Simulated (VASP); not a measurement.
Wanted: the native input for a VASP 6.6.1 run.

```yaml
Task: single point
Functional: PBE
Potentials_or_basis: VASP PAW PBE potentials, release 64 (Zn, Cd, Se, S)
Cutoff: 520 eV
k_mesh: 6 × 6 × 6
Occupations: gaussian, width 0.02 eV
Spin: no spin polarisation
Dipole_correction: no
Further_INCAR_settings: ALGO = Normal; EDIFF = 1e-06; NBANDS = 36
```

The structure of ZnCd2Se2S lies in POSCAR:

```
ZnCd2Se2S
1.0
    2.1004301642      1.2126839207     10.3644683000
   -2.1004301642      1.2126839207     10.3644683000
    0.0000000000     -2.4253678414     10.3644683000
Zn Cd Se S
1 2 2 1
Direct
    0.2644520000      0.2644520000      0.2644520000
    0.8181040000      0.8181040000      0.8181040000
    0.0417500000      0.0417500000      0.0417500000
    0.1846060000      0.1846060000      0.1846060000
    0.9554940000      0.9554940000      0.9554940000
    0.7359120000      0.7359120000      0.7359120000
```

The cell was generated, and may not be a known phase.

The input as run:

INCAR

```
PREC = Accurate ; ENCUT = 520
EDIFF = 1E-6 ; ISMEAR = 0
SIGMA = 0.02 ; LREAL = F
LASPH = T ; NELM = 80
ALGO = Normal ; ISIF = 2
LWAVE = F ; LCHARG = F
GGA = PE ; NBANDS = 36
```

KPOINTS

```
regular mesh
0
Gamma
  6 6 6
```

Potentials or basis: VASP PAW PBE potentials, release 64 (Zn, Cd, Se, S).

Run with:

```console
$ cat potpaw_PBE.64/Zn/POTCAR potpaw_PBE.64/Cd/POTCAR potpaw_PBE.64/Se/POTCAR potpaw_PBE.64/S/POTCAR > POTCAR
$ mpirun -np 1 vasp_std > vasp.out
```

Results of the run:

```
Pressure               : 0.3 GPa
Largest force          : 0.017 eV/Å
Band gap on the k mesh : 0.67 eV
```

Caveat: semilocal functionals underestimate gaps, and a narrow one can read as zero.

Run time: 10 min on 1 thread of AMD EPYC 9R45 96-Core Processor (Zen 5) (shared host), peak memory 0.99 GiB.
